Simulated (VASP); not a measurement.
# PaB: single point with PBE+U

Crystal: PaB.

```
CELL_PARAMETERS angstrom
0.00000 2.63608 2.63608
2.63608 0.00000 2.63608
2.63608 2.63608 0.00000
ATOMIC_POSITIONS crystal
Pa 0.50000 0.50000 0.50000
B 0.00000 0.00000 0.00000
```

* Program: VASP 6.6.1
* Task: single point
* Functional: PBE
* Potentials or basis: VASP PAW PBE potentials, release 64 (Pa, B)
* Cutoff: 520 eV
* k mesh: 10 × 10 × 10
* Occupations: gaussian, width 0.05 eV
* Spin: collinear spin
* Starting moments: [0.05, 0.0] μB
* Hubbard terms: Pa f U = 3.0 eV
* Dipole correction: no
* k mesh for the DOS: 15 × 15 × 15
* Occupations for the DOS: tetrahedron
* Further INCAR settings: ALGO = Normal; EDIFF = 1e-06; NBANDS = 19

```yaml
Net_moment: 0.00 μB per cell
Valence_electrons_inside_the_program's_atomic_spheres: Pa 10.54; B 1.80
```

Levels at points of the mesh, in eV from the Fermi level:
Spin up:
```
           k point  band 4  band 5  band 6  band 7  band 8  band 9  band 10  band 11  band 12  band 13
(0.00, 0.00, 0.00)  -18.23   -7.89   -0.40   -0.40   -0.40    0.67     1.08     1.08     1.08     2.22
```
Spin down:
| k point | band 5 | band 6 | band 7 | band 8 | band 9 | band 10 | band 11 | band 12 |
| --- | --- | --- | --- | --- | --- | --- | --- | --- |
| (0.00, 0.00, 0.00) | -7.89 | -0.40 | -0.40 | -0.40 | 0.67 | 1.08 | 1.08 | 1.08 |

Eigenvalues of the final occupation matrices:
```
    site  spin  trace                         eigenvalues
site 1 f     1   0.37  0.03 0.04 0.04 0.04 0.08 0.08 0.08
site 1 f     2   0.37  0.03 0.04 0.04 0.04 0.08 0.08 0.08
```

Run time: 2.4 min on 1 thread of Intel(R) Xeon(R) Platinum 8375C CPU @ 2.90GHz (Ice Lake) (shared host), peak memory 0.28 GiB.

Caveat: spin-orbit coupling is left out, which moves the levels of the heavy elements; the U is typed as a test and isn't derived for this compound.
